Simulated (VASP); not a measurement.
A run of VASP 6.6.1 is set up as follows.

The input INCAR:

```
ALGO = Normal ; EDIFF = 1E-7
EDIFFG = -0.01 ; ENCUT = 600
GGA = PE ; IBRION = 2
ISIF = 3 ; ISMEAR = 0
LASPH = True ; LCHARG = False
LREAL = False ; LWAVE = False
NELM = 100 ; NSW = 100
PREC = Accurate ; SIGMA = 0.02
```

File KPOINTS:

```
k-points
0
Gamma
  12 12 12
```

Contents of POSCAR:

```
AlB2P3
1.0
   -1.6978036118      1.6978036118      7.5401271665
    1.6978036118     -1.6978036118      7.5401271665
    1.6978036118      1.6978036118     -7.5401271665
Al B P
1 2 3
Direct
    0.5000000000      0.5000000000      0.0000000000
    0.8236041495      0.8236041495      0.0000000000
    0.1763958505      0.1763958505      0.0000000000
    0.6037895207      0.1037895207      0.5000000000
    0.2500000000      0.7500000000      0.5000000000
    0.8962104793      0.3962104793      0.5000000000
```

Potentials or basis: VASP PAW PBE potentials, release 64 (Al, B, P).

Command:

```console
$ cat potpaw_PBE.64/Al/POTCAR potpaw_PBE.64/B/POTCAR potpaw_PBE.64/P/POTCAR > POTCAR
$ mpirun -np 1 vasp_std > vasp.out
```

(1) What does it give for the band gap on the k mesh?

(2) Predict the relaxed cell.

(3) What does it give for the relaxed volume?

Results:

(1) 0.62 eV (least direct gap 0.74 eV).

(2) a = 7.911 Å, b = 7.911 Å, c = 7.911 Å, α = 155.23°, β = 155.23°, γ = 35.31°.

(3) 14.47 Å³/atom.

Caveat: semilocal functionals underestimate gaps, and a narrow one can read as zero.

The PBE cell relaxation behind this (6 atoms in its input) took 75 min (wall time) on one MPI rank of Intel Xeon 8259CL. The host was shared with other jobs, which can slow a run.
